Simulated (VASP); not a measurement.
The system is Si3O.

```
Si O
1.0
     2.08320    1.20274    3.84668
    -2.08320    1.20274    3.84668
     0.00000   -2.40547    3.84668
Si O
6 2
Direct
  0.09000 0.41000 0.75000
  0.75000 0.09000 0.41000
  0.41000 0.75000 0.09000
  0.91000 0.59000 0.25000
  0.25000 0.91000 0.59000
  0.59000 0.25000 0.91000
  0.50000 0.50000 0.50000
  0.00000 0.00000 0.00000
```

| Item | Value |
| --- | --- |
| Program | VASP 6.6.1 |
| Task | relaxation of cell and atoms |
| Functional | PBE |
| Potentials or basis | VASP PAW PBE potentials, release 64 (Si, O) |
| Cutoff | 600 eV |
| k mesh | 6 × 6 × 6 |
| Occupations | gaussian, width 0.1 eV |
| Spin | no spin polarisation |

At the start: pressure 206.9 GPa; volume 7.23 Å³/atom.

How do energy, volume and symmetry change on relaxing?

Over 16 steps the energy falls by 2990.4 meV/atom and the volume is 12.62 Å³/atom (+74.6 %); space group R-3c (No. 167, to 0.1 Å) before and after.

The path:
```tsv
step	energy change (eV)	largest force (eV/Å)	pressure (GPa)	volume (Å³)
1	0.0000	6.4669	206.90	57.83
2	-15.1943	0.0783	-27.35	176.37
3	-22.9699	0.5665	-2.39	110.07
4	-22.9731	0.6089	-1.16	108.80
5	-23.1267	0.4680	-0.40	107.63
6	-23.3936	0.3489	3.05	103.98
7	-23.4885	0.3649	1.80	104.48
8	-23.6942	0.5234	-1.84	105.75
9	-23.2911	0.9832	-6.92	107.13
10	-23.7126	0.6339	-2.92	106.08
11	-23.8173	0.4862	-2.46	104.47
12	-23.8674	0.3872	-1.77	102.74
13	-23.8693	0.3660	-1.51	102.28
14	-23.9035	0.2579	-0.01	101.14
15	-23.9124	0.1600	1.36	100.15
16	-23.9228	0.0481	0.31	100.96
```

Final structure:
```yaml
crystal:
  lattice:
    - [2.72065, 1.57077, 3.93731]
    - [-2.72065, 1.57077, 3.93731]
    - [0.00000, -3.14154, 3.93731]
  atoms:
    - { symbol: Si, position: [0.01898, 0.48102, 0.75000] }
    - { symbol: Si, position: [0.75000, 0.01898, 0.48102] }
    - { symbol: Si, position: [0.48102, 0.75000, 0.01898] }
    - { symbol: Si, position: [0.98102, 0.51898, 0.25000] }
    - { symbol: Si, position: [0.25000, 0.98102, 0.51898] }
    - { symbol: Si, position: [0.51898, 0.25000, 0.98102] }
    - { symbol: O, position: [0.50000, 0.50000, 0.50000] }
    - { symbol: O, position: [0.00000, 0.00000, 0.00000] }
```

Caveat: the volume moved by over 15 % at a fixed basis, so the end points are rough; the relaxation stopped at a loose force limit of 0.05 eV/Å, so its end isn't a converged minimum.

The PBE cell relaxation behind this (8 atoms in its input) took 19 min of wall time on one MPI rank of Intel Xeon 8259CL. The command was `mpirun -np 1 vasp_std > vasp.out`. The host was shared with other jobs.
